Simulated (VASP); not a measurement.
A run of VASP 6.6.1:

File INCAR:

```
PREC = Accurate
ENCUT = 520
EDIFF = 1E-6
ISMEAR = -1
SIGMA = 0.05
LREAL = F
LASPH = T
NELM = 150
ALGO = Normal
ISIF = 2
LWAVE = F
LCHARG = F
MAGMOM = 0 0 0 0 0 0 0 0 0 0 0 0
LORBIT = 11
LSORBIT = T
GGA_COMPAT = F
LORBMOM = T
GGA = PS
NBANDS = 54
```

File KPOINTS:

```
Automatic mesh
0
Gamma
  7 7 6
```

The input POSCAR:

```
SnO
1.0
    3.8884925471      0.0000000000      0.0000000000
    0.0000000000      3.8884925471      0.0000000000
    0.0000000000      0.0000000000      4.9827594627
Sn O
2 2
Direct
    0.5000000000      0.0000000000      0.7646261400
    0.0000000000      0.5000000000      0.2353738600
    0.0000000000      0.0000000000      0.0000000000
    0.5000000000      0.5000000000      0.0000000000
```

Potentials or basis: VASP PAW PBE potentials, release 64 (Sn_d, O).

Run with:

```bash
$ cat potpaw_PBE.64/Sn_d/POTCAR potpaw_PBE.64/O/POTCAR > POTCAR
$ mpirun -np 1 vasp_ncl > vasp.out
```

Hardware: 1 thread of Intel(R) Xeon(R) Platinum 8488C (Sapphire Rapids) (shared host).

Problem. Estimate the wall time of this run.

Solution. Run time: 3.6 min on 1 thread of Intel(R) Xeon(R) Platinum 8488C (Sapphire Rapids), with other jobs on the host, peak memory 0.46 GiB. Counts: scf iterations 14, k points 40.
